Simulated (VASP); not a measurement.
Write the native input for VASP 6.6.1 that does the following.

* Task: single point
* Functional: PBE
* Potentials or basis: VASP PAW PBE potentials, release 64 (Zr_sv, Ti_sv, B)
* Cutoff: 500 eV
* k mesh: 6 × 6 × 6
* Occupations: gaussian, width 0.1 eV
* Spin: no spin polarisation
* Dipole correction: no
* Further INCAR settings: ALGO = Normal; EDIFF = 1e-06; NBANDS = 32

The structure of ZrTi2B3 lies in POSCAR:

```
ZrTi2B3
1.0
    4.9504185174      0.0000000000      0.0000000000
   -2.4752092587      4.2871881954      0.0000000000
    0.0000000000      0.0000000000      3.5284350429
Zr Ti B
1 2 3
Direct
    0.0000000000      0.0000000000      0.5000000000
    0.6666666667      0.3333333333      0.0000000000
    0.3333333333      0.6666666667      0.0000000000
    0.5000000000      0.5000000000      0.5000000000
    0.5000000000      0.0000000000      0.5000000000
    0.0000000000      0.5000000000      0.5000000000
```

The cell was generated, and may not be a known phase.

One way to write it, as run:

INCAR

```
SYSTEM = ZrTi2B3
  PREC = Accurate
  ENCUT = 500
  EDIFF = 1E-6
  ISMEAR = 0
  SIGMA = 0.1
  LREAL = .FALSE.
  LASPH = .TRUE.
  NELM = 120
  ALGO = Normal
  ISIF = 2
  LWAVE = .FALSE.
  LCHARG = .FALSE.
  GGA = PE
  NBANDS = 32
  GGA_COMPAT = .FALSE.
```

KPOINTS

```
Automatic mesh
0
G
  6 6 6
  0 0 0
```

Potentials or basis: VASP PAW PBE potentials, release 64 (Zr_sv, Ti_sv, B).

Command:

```console
$ cat potpaw_PBE.64/Zr_sv/POTCAR potpaw_PBE.64/Ti_sv/POTCAR potpaw_PBE.64/B/POTCAR > POTCAR
$ mpirun -np 1 vasp_std > vasp.out
```

It gave:

```json
{
 "Pressure": "0.1 GPa",
 "Band gap on the k mesh": "zero (an odd number of electrons rules out a gap without spin polarisation)"
}
```

Caveat: an odd number of electrons without spin polarisation forces a metal; a magnetic or distorted state may lie lower.

It used 98 s of CPU time on 1 thread of Intel Xeon 8481C (shared host).
